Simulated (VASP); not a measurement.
# ZnSe: single point with PBE

ZnSe:

```
CELL_PARAMETERS angstrom
0.00000 5.66736 5.66736
5.66736 0.00000 5.66736
2.83368 2.83368 0.00000
ATOMIC_POSITIONS crystal
Zn 0.00686 0.98996 0.00442
Zn 0.99971 0.50015 0.98761
Zn 0.49027 0.00272 0.00468
Zn 0.50799 0.50171 0.97551
Se 0.12312 0.13065 0.26386
Se 0.12973 0.61785 0.25457
Se 0.63009 0.12203 0.23354
Se 0.61847 0.63731 0.24281
```

```yaml
Program: VASP 6.6.1
Task: single point
Functional: PBE
Potentials_or_basis: VASP PAW PBE potentials, release 64 (Zn, Se)
Cutoff: 400 eV
k_mesh: 3 × 3 × 3
Occupations: gaussian, width 0.05 eV
Spin: no spin polarisation
Dipole_correction: no
Further_INCAR_settings: ALGO = Normal; EDIFF = 1e-06; NBANDS = 46
```

```yaml
Pressure: 2.5 GPa
Largest_force: 0.680 eV/Å
Band_gap_on_the_k_mesh: 1.22 eV
```

Forces in eV/Å, atoms in the order of the input:
```
Zn   0.346  0.101 -0.010
Zn   0.428  0.054 -0.062
Zn  -0.105 -0.207  0.521
Zn   0.150  0.301 -0.311
Se  -0.328 -0.302 -0.336
Se  -0.206 -0.230  0.171
Se   0.374  0.123  0.078
Se  -0.659  0.160 -0.051
```

Stress tensor (GPa, compression positive):
```
 2.66  0.37 -0.24
 0.37  2.76 -0.74
-0.24 -0.74  2.09
```

Levels at points of the mesh, in eV from the valence-band top:
```tsv
k point	band 34	band 35	band 36	band 37	band 38	band 39
(0.00, 0.00, 0.00)	-0.09	-0.05	0.00	1.22	2.45	2.53
```

It took 85 s on 1 thread of Intel(R) Xeon(R) Platinum 8488C (Sapphire Rapids) (shared host), peak memory 0.28 GiB.

Caveat: the k points lie up to 0.52 Å⁻¹ apart.
